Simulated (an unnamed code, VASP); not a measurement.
# InAs: VASP beside the unnamed code

```
CELL_PARAMETERS angstrom
0.00000 2.99350 2.99350
2.99350 0.00000 2.99350
2.99350 2.99350 0.00000
ATOMIC_POSITIONS crystal
In 0.00000 0.00000 0.00000
As 0.25000 0.25000 0.25000
```

Change from the starting cell: hydrostatic strain -2.0%.

Alike in both runs: task single point; functional r2SCAN; k mesh 8 × 8 × 8; occupations fermi-dirac, width 0.02 eV; no spin polarisation.

```csv
,VASP,unnamed code
version,VASP 6.6.1,unnamed code
potentials or method,"VASP PAW PBE potentials, release 64 (In_d, As_d)","plane waves, PAW"
plane-wave cutoff (eV),560,500
valence electrons in the cell,28,28
```

|  | VASP | unnamed code | unnamed code less VASP |
| --- | --- | --- | --- |
| pressure (GPa) | 4.0 | 4.0 | 0.00 |

VASP's potentials were made for PBE, not for r2SCAN. With one functional, cell and mesh, what is left measures potentials, basis and numerics.

Cost of the runs:

|  | VASP | unnamed code |
| --- | --- | --- |
| wall time | not given | 2.8 s |
| run on | 1 core | 2 threads |
| processor | Intel Xeon 6975P-C (Granite Rapids) | AMD EPYC 7R13 (Zen 3) |
| launch command | `mpirun -np 1 vasp_std > vasp.out` | `dft run input.yaml --threads 2 --pin off --max-ram 20275MiB --backend cpu --events-out ev --progress --plain --runs-dir out` |

Each time is that of a single run on a host shared with other jobs, which can slow it. A time includes anything else that the run computed. The unnamed code was a development build.
